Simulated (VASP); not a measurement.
Here is a VASP 6.6.1 calculation.

File POSCAR:

```
VZn2As2O8
1.0
    5.1478384500      0.0000000000      0.0000000000
    0.4762106900      6.8100753800      0.0000000000
   -2.0512672200     -1.7821839900      4.6204025800
Zn V As O
2 1 2 8
Direct
    0.2332000000      0.1855000000      0.7420000000
    0.7668000000      0.8145000000      0.2580000000
    0.5000000000      0.5000000000      0.5000000000
    0.8607000000      0.2785000000      0.1360000000
    0.1393000000      0.7215000000      0.8640000000
    0.1800000000      0.3420000000      0.1230000000
    0.8200000000      0.6580000000      0.8770000000
    0.8920000000      0.1160000000      0.3390000000
    0.1080000000      0.8840000000      0.6610000000
    0.6500000000      0.1630000000      0.7550000000
    0.3500000000      0.8370000000      0.2450000000
    0.7480000000      0.5270000000      0.2830000000
    0.2520000000      0.4730000000      0.7170000000
```

The input INCAR.step1:

```
SYSTEM = VZn2As2O8
PREC = Accurate ; ENCUT = 520
ISMEAR = 0 ; SIGMA = 0.0859
LREAL = .False. ; LASPH = .True.
NELM = 80 ; NBANDS = 60
GGA = PE ; ALGO = Normal
EDIFF = 1E-4 ; LWAVE = .True.
LCHARG = .False.
```

Contents of INCAR.step2:

```
SYSTEM = VZn2As2O8
PREC = Accurate ; ENCUT = 520
EDIFF = 1E-7 ; ISMEAR = 0
SIGMA = 0.0859 ; LREAL = .False.
LASPH = .True. ; NELM = 80
ALGO = Normal ; ISIF = 2
LWAVE = .False. ; LCHARG = .False.
METAGGA = R2SCAN ; LMIXTAU = .True.
NBANDS = 60 ; ISTART = 1
```

The input KPOINTS:

```
Automatic mesh
0
Gamma
  4 3 4
  0 0 0.5
```

Potentials or basis: VASP PAW PBE potentials, release 64 (Zn, V_sv, As, O).

The run is started by

```console
$ cat potpaw_PBE.64/Zn/POTCAR potpaw_PBE.64/V_sv/POTCAR potpaw_PBE.64/As/POTCAR potpaw_PBE.64/O/POTCAR > POTCAR
$ cp INCAR.step1 INCAR
$ mpirun -np 1 vasp_std > vasp.out
$ cp INCAR.step2 INCAR
$ mpirun -np 1 vasp_std > vasp.out
```

(1) Predict the pressure.

(2) Estimate the band gap on the k mesh.

(3) What does it give for the largest force?

Answers

(1) -8.4 GPa.

(2) zero (an odd number of electrons rules out a gap without spin polarisation).

(3) 2.850 eV/Å.

Caveat: the stress differs along the axes, from -13 to -4 GPa; the PAW data sets were made with another functional, which shifts forces and pressure a little; an odd number of electrons without spin polarisation forces a metal; a magnetic or distorted state may lie lower; the run has no spin polarisation; semilocal functionals often make such compounds metallic where correlation or magnetic order opens a gap, which also shifts bond lengths.

Cost: the r2SCAN single point behind this (13 atoms in its input) took 66 min on one MPI rank of Intel Xeon Platinum 8259CL (Skylake/Cascade Lake). The host was shared with other jobs.
